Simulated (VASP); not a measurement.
# MgO (Periclase) (Fm-3m) in VASP: a series of runs

MgO (Periclase) is run at these levels: PBE, r2SCAN; tasks: single point.

Everything below comes from runs of VASP 6.6.1. Logs are shortened: lines on timing, memory, paths and dates and some standing lists are left out, and cuts for length are marked.

### Step 1. The cell of the first run

It takes space group Fm-3m (No. 225, cubic). The conventional cell has a = 4.204 Å, b = 4.204 Å, c = 4.204 Å, α = 90.00°, β = 90.00°, γ = 90.00°. Mg (site symmetry m-3m) has 6 O at 2.10 Å within 2.8 Å. O (site symmetry m-3m) has 6 Mg at 2.10 Å within 2.8 Å.

### Step 2. Single point, PBE

INCAR reads:

```
PREC = Accurate
ENCUT = 600
EDIFF = 1E-6
ISMEAR = 0
SIGMA = 0.01
LREAL = F
LASPH = T
NELM = 120
ALGO = Normal
ISIF = 2
LWAVE = F
LCHARG = T
GGA = PE
LELF = T
LVHAR = T
NBANDS = 11
GGA_COMPAT = F
```

KPOINTS reads:

```
Automatic mesh
0
Gamma
  6 6 6
```

POSCAR reads:

```
MgO
1.0
    0.0000000000      2.1021680256      2.1021680256
    2.1021680256      0.0000000000      2.1021680256
    2.1021680256      2.1021680256      0.0000000000
Mg O
1 1
Direct
    0.0000000000      0.0000000000      0.0000000000
    0.5000000000      0.5000000000      0.5000000000
```

Potentials or basis: VASP PAW PBE potentials, release 64 (Mg, O).

On the command line:

```sh
> cat potpaw_PBE.64/Mg/POTCAR potpaw_PBE.64/O/POTCAR > POTCAR
> mpirun -np 1 vasp_std > vasp.out
```

OUTCAR:

```text
PREC = Accurate
   ENCUT = 600
   EDIFF = 1E-6
   ISMEAR = 0
   LREAL = F
   LASPH = T
   NELM = 120
   ISIF = 2
   GGA = PE

 ion  position               nearest neighbor table
   1  0.000  0.000  0.000-   2 2.10   2 2.10   2 2.10   2 2.10   2 2.10   2 2.10
   2  0.500  0.500  0.500-   1 2.10   1 2.10   1 2.10   1 2.10   1 2.10   1 2.10

  LATTYP: Found a face centered cubic cell.
 ALAT       =     4.2043360512

  Lattice vectors:

 A1 = (   0.0000000000,   2.1021680256,   2.1021680256)
 A2 = (   2.1021680256,   0.0000000000,   2.1021680256)
 A3 = (   2.1021680256,   2.1021680256,   0.0000000000)

Analysis of symmetry for initial positions (statically):
=====================================================================
 Subroutine PRICEL returns:
 Original cell was already a primitive cell.

 Routine SETGRP: Setting up the symmetry group for a
 face centered cubic supercell.

 Subroutine GETGRP returns: Found 48 space group operations
 (whereof 48 operations were pure point group operations)
 out of a pool of 48 trial point group operations.

The static configuration has the point symmetry O_h .

Analysis of symmetry for dynamics (positions and initial velocities):
=====================================================================
 Subroutine PRICEL returns:
 Original cell was already a primitive cell.

 Routine SETGRP: Setting up the symmetry group for a
 face centered cubic supercell.

 Subroutine GETGRP returns: Found 48 space group operations
 (whereof 48 operations were pure point group operations)
 out of a pool of 48 trial point group operations.

The dynamic configuration has the point symmetry O_h .

 Subroutine INISYM returns: Found 48 space group operations
 (whereof 48 operations are pure point group operations),
 and found     1 'primitive' translations

----------------------------------------------------------------------------------------

                                     Primitive cell

  volume of cell :      18.5794

  direct lattice vectors                    reciprocal lattice vectors
     0.000000000  2.102168026  2.102168026    -0.237849684  0.237849684  0.237849684
     2.102168026  0.000000000  2.102168026     0.237849684 -0.237849684  0.237849684
     2.102168026  2.102168026  0.000000000     0.237849684  0.237849684 -0.237849684

  length of vectors
     2.972914532  2.972914532  2.972914532     0.411967737  0.411967737  0.411967737

  position of ions in fractional coordinates (direct lattice)
     0.000000000  0.000000000  0.000000000
     0.500000000  0.500000000  0.500000000

  ion indices of the primitive-cell ions
   primitive index   ion index
                 1           1
                 2           2

----------------------------------------------------------------------------------------

 KPOINTS: Automatic mesh

Automatic generation of k-mesh.
 Grid dimensions read from file:
 generate k-points for:    6    6    6

 Generating k-lattice:

  Cartesian coordinates                     Fractional coordinates (reciprocal lattice)
    -0.039641614  0.039641614  0.039641614     0.166666667  0.000000000  0.000000000
     0.039641614 -0.039641614  0.039641614     0.000000000  0.166666667  0.000000000
     0.039641614  0.039641614 -0.039641614     0.000000000  0.000000000  0.166666667

  Length of vectors
     0.068661289  0.068661289  0.068661289

  Shift w.r.t. Gamma in fractional coordinates (k-lattice)
     0.000000000  0.000000000  0.000000000

 Subroutine IBZKPT returns following result:
 ===========================================

 Found     16 irreducible k-points:

 Following reciprocal coordinates:
            Coordinates               Weight
  0.000000  0.000000  0.000000      1.000000
  0.166667  0.000000  0.000000      8.000000
  0.333333  0.000000  0.000000      8.000000
  0.500000  0.000000  0.000000      4.000000
  0.166667  0.166667  0.000000      6.000000
  0.333333  0.166667  0.000000     24.000000
[... 8 lines left out ...]
 -0.333333  0.333333  0.166667     24.000000
 -0.333333  0.500000  0.166667     12.000000
   k-points           NKPTS =     16   k-points in BZ     NKDIM =     16   number of bands    NBANDS=     11
   number of dos      NEDOS =    301   number of ions     NIONS =      2
   total plane-waves  NPLWV =  13824
   dimension x,y,z NGX =    24 NGY =   24 NGZ =   24
   dimension x,y,z NGXF=    48 NGYF=   48 NGZF=   48
   ions per type =               1   1
   NGX,Y,Z   is equivalent  to a cutoff of  13.42, 13.42, 13.42 a.u.
   NGXF,Y,Z  is equivalent  to a cutoff of  26.84, 26.84, 26.84 a.u.
 SYSTEM =  unknown system
   PREC   = accura    normal or accurate (medium, high low for compatibility)
   ISTART =      0    job   : 0-new  1-cont  2-samecut
   ICHARG =      2    charge: 1-file 2-atom 10-const
   ISPIN  =      1    spin polarized calculation?
   LNONCOLLINEAR =      F non collinear calculations
   LSORBIT =      F    spin-orbit coupling
   LASPH  =      T    aspherical Exc in radial PAW
   ENCUT  =  600.0 eV  44.10 Ry    6.64 a.u.   5.94  5.94  5.94*2*pi/ulx,y,z
   NELM   =    120;   NELMIN=  2; NELMDL= -5     # of ELM steps
   EDIFF  = 0.1E-05   stopping-criterion for ELM
   LREAL  =      F    real-space projection
   EDIFFG = 0.1E-04   stopping-criterion for IOM
   NSW    =      0    number of steps for IOM
   IBRION =     -1    ionic relax: 0-MD 1-quasi-New 2-CG
   NFREE  =      0    steps in history (QN), initial steepest desc. (CG)
   ISIF   =      2    stress and relaxation
   ISYM   =      2    0-nonsym 1-usesym 2-fastsym
   POTIM  = 0.5000    time-step for ionic-motion
   TEBEG  =    0.0;   TEEND  =   0.0 temperature during run
   PSTRESS=    0.0 pullay stress
   NELECT =       8.0000    total number of electrons
   NUPDOWN=      -1.0000    fix difference up-down
   EMIN   =  10.00;   EMAX   =-10.00  energy-range for DOS
   EFERMI =   0.00;   METHOD = LEGACY
   ISMEAR =     0;   SIGMA  =   0.01  broadening in eV -4-tet -1-fermi 0-gaus
   EFERMI_NEDOS =   21; number of points for ismear=-14 and -15
   IALGO  =     38    algorithm
   IMIX   =      4    mixing-type and parameters
     AMIX     =   0.40;   BMIX     =  1.00
     AMIX_MAG =   1.60;   BMIX_MAG =  1.00
  volume/ion in A,a.u.               =       9.29        62.69
  Fermi-wavevector in a.u.,A,eV,Ry     =   1.236215  2.336108 20.792804  1.528228
  Thomas-Fermi vector in A             =   2.370833
   LORBIT       =      0    0 simple, 1 ext, 2 COOP (PROOUT), +10 PAW based schemes
   GGA     = PE    functional components
   LHFCALC =     F    Hartree Fock is set to
   AEXX    =    0.0000 exact exchange contribution
   IVDW    =     0    specifies the selected vdW correction
   LEPSILON=     F    determine dielectric tensor
   LRPA    =     F    only Hartree local field effects (RPA)
 non-spin polarized calculation
 Gauss-broadening in eV      SIGMA  =   0.01
  energy-cutoff  :      600.00
  volume of cell :       18.58
 maximum number of plane-waves:       636
   NGX = 11   NGY = 11   NGZ = 11

 number of electron       8.0000004 magnetization

 Free energy of the ion-electron system (eV)
  ---------------------------------------------------
  ext. energy  EPLUGINS =         0.00000000
  ---------------------------------------------------
  free energy    TOTEN  =       -11.90561088 eV

  energy without entropy =      -11.90561088  energy(sigma->0) =      -11.90561088

 E-fermi :   3.2923     XC(G=0): -11.1042

 val. band max:        3.2271416316   @ k =   0.0000   0.0000   0.0000
 cond. band min:       8.0083442188   @ k =   0.0000   0.0000   0.0000
 fundamental gap:      4.7812025872
 Fermi energy:         3.2923494471

 k-point     1 :       0.0000    0.0000    0.0000
  band No.  band energies     occupation
      1     -14.0637      2.00000
      2       3.2271      2.00000
      3       3.2271      2.00000
      4       3.2271      2.00000
      5       8.0083      0.00000
      6      19.0601      0.00000
      7      19.0601      0.00000
      8      19.0601      0.00000
      9      22.9902      0.00000
     10      24.7720      0.00000
     11      24.7720      0.00000

 k-point     2 :       0.1667    0.0000    0.0000
  band No.  band energies     occupation
      1     -13.7784      2.00000
      2       1.7139      2.00000
      3       3.0512      2.00000
      4       3.0512      2.00000
      5       9.4303      0.00000
      6      16.7281      0.00000
      7      19.6384      0.00000
      8      19.6384      0.00000
      9      23.4975      0.00000
     10      23.4975      0.00000
     11      25.5982      0.00000

 k-point     3 :       0.3333    0.0000    0.0000
  band No.  band energies     occupation
      1     -13.1360      2.00000
      2      -0.4591      2.00000
      3       2.7225      2.00000
      4       2.7225      2.00000
      5      10.9391      0.00000
      6      15.5957      0.00000
      7      19.8587      0.00000
      8      19.8587      0.00000
      9      24.1919      0.00000
     10      24.1919      0.00000
     11      24.7499      0.00000

 k-point     4 :       0.5000    0.0000    0.0000
  band No.  band energies     occupation
      1     -12.7663      2.00000
      2      -1.4132      2.00000
      3       2.5681      2.00000
      4       2.5681      2.00000
      5      11.1602      0.00000
      6      15.8958      0.00000
      7      19.5965      0.00000
      8      19.5965      0.00000
      9      24.2031      0.00000
     10      25.7992      0.00000
     11      25.7992      0.00000

 k-point     5 :       0.1667    0.1667    0.0000
  band No.  band energies     occupation
      1     -13.6908      2.00000
      2       1.6360      2.00000
      3       2.8373      2.00000
      4       2.8373      2.00000
      5       9.9134      0.00000
      6      15.9614      0.00000
      7      19.9408      0.00000
      8      19.9408      0.00000
      9      20.9552      0.00000
     10      25.6242      0.00000
     11      27.9703      0.00000
[... 99 lines left out ...]
 k-point    13 :       0.5000    0.5000    0.0000
  band No.  band energies     occupation
      1     -12.5062      2.00000
      2      -0.8794      2.00000
      3       1.8712      2.00000
      4       1.8712      2.00000
      5      12.3552      0.00000
      6      13.2583      0.00000
      7      16.3847      0.00000
      8      22.2837      0.00000
      9      22.2837      0.00000
     10      28.6432      0.00000
     11      30.1433      0.00000

 k-point    14 :       0.5000    0.3333    0.1667
  band No.  band energies     occupation
      1     -12.7606      2.00000
      2      -0.3286      2.00000
      3       1.3658      2.00000
      4       2.2037      2.00000
      5      13.2865      0.00000
      6      14.3276      0.00000
      7      16.8458      0.00000
      8      20.4889      0.00000
      9      22.7536      0.00000
     10      26.1876      0.00000
     11      31.1835      0.00000

 k-point    15 :      -0.3333    0.3333    0.1667
  band No.  band energies     occupation
      1     -12.5347      2.00000
      2      -0.3785      2.00000
      3       0.7455      2.00000
      4       1.9530      2.00000
      5      13.8368      0.00000
      6      15.2210      0.00000
      7      16.0242      0.00000
      8      19.7947      0.00000
      9      24.0803      0.00000
     10      25.3103      0.00000
     11      31.0478      0.00000

 k-point    16 :      -0.3333    0.5000    0.1667
  band No.  band energies     occupation
      1     -12.4660      2.00000
      2      -0.3512      2.00000
      3       0.9730      2.00000
      4       1.5496      2.00000
      5      13.8013      0.00000
      6      14.7075      0.00000
      7      15.7546      0.00000
      8      19.8013      0.00000
      9      23.4894      0.00000
     10      27.9549      0.00000
     11      29.5156      0.00000

------------------------ aborting loop because EDIFF is reached ----------------------------------------

  FORCE on cell =-STRESS in cart. coord.  units (eV):
  Direction    XX          YY          ZZ          XY          YZ          ZX
  --------------------------------------------------------------------------------------
  -------------------------------------------------------------------------------------
  Total        0.5367669      0.5367669      0.5367669      0.0000000      0.0000000      0.0000000
  in kB       46.2875343     46.2875343     46.2875343      0.0000000      0.0000000      0.0000000
  external PRESSURE =      46.2875343 kB  Pullay stress =       0.0000000 kB

 VOLUME and BASIS-vectors are now :
 -----------------------------------------------------------------------------
  energy-cutoff  :      600.00
  volume of cell :       18.58
      direct lattice vectors                 reciprocal lattice vectors
     0.000000000  2.102168026  2.102168026    -0.237849684  0.237849684  0.237849684
     2.102168026  0.000000000  2.102168026     0.237849684 -0.237849684  0.237849684
     2.102168026  2.102168026  0.000000000     0.237849684  0.237849684 -0.237849684

 POSITION                                       TOTAL-FORCE (eV/Angst)
 -----------------------------------------------------------------------------------
      0.00000      0.00000      0.00000        -0.000000     -0.000000      0.000000
      2.10217      2.10217      2.10217         0.000000      0.000000      0.000000
 -----------------------------------------------------------------------------------
    total drift:                               -0.000000     -0.000000      0.000000

  FREE ENERGIE OF THE ION-ELECTRON SYSTEM (eV)
  ---------------------------------------------------
  free  energy   TOTEN  =       -11.9056108822 eV

  energy  without entropy=      -11.9056108822  energy(sigma->0) =      -11.90561088
```

Run time: 8.8 s. Hardware: 1 thread of Intel Xeon 8259CL, shared host; peak memory 0.14 GiB.

Results:

- Free energy: -11.9056 eV
- Pressure: 4.6 GPa
- Band gap on the k mesh: 4.78 eV, direct

Caveat: the k points lie up to 0.43 Å⁻¹ apart.

(Continued in part 2 of 2.)
